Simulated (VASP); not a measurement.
CoSi2, 3 atoms in the cell. It takes space group Fm-3m (No. 225, cubic). The conventional cell has a = 5.356 Å, b = 5.356 Å, c = 5.356 Å, α = 90.00°, β = 90.00°, γ = 90.00°. Within 3.1 Å of Co (site symmetry m-3m) lie 8 Si at 2.32 Å. Si (site symmetry -43m) has 4 Co at 2.32 Å and 6 Si at 2.68 Å within 3.1 Å. 

- Program: VASP 6.6.1
- Task: single point
- Functional: r2SCAN
- Potentials or basis: VASP PAW PBE potentials, release 64 (Co, Si)
- Cutoff: 660 eV
- k mesh: 3 × 3 × 3
- Occupations: methfessel-paxton, width 0.1 eV
- Spin: collinear spin, ferromagnetic start
- Starting moments: [1.8, 0.0, 0.0] μB
- Dipole correction: no
- Further INCAR settings: ALGO = Normal; EDIFF = 1e-06; NBANDS = 20

Potentials or basis: VASP PAW PBE potentials, release 64 (Co, Si).

The run is started by

```bash
$ cat potpaw_PBE.64/Co/POTCAR potpaw_PBE.64/Si/POTCAR > POTCAR
$ cp INCAR.step1 INCAR
$ mpirun -np 1 vasp_std > vasp.out
$ cp INCAR.step2 INCAR
$ mpirun -np 1 vasp_std > vasp.out
```

Hardware: 1 thread of Intel Xeon 8481C, on a shared host.

Q: How long does it take, and how much memory?

A: It took 38 s on 1 thread of Intel Xeon 8481C (shared host), peak memory 0.21 GiB. Counts: k points 4.
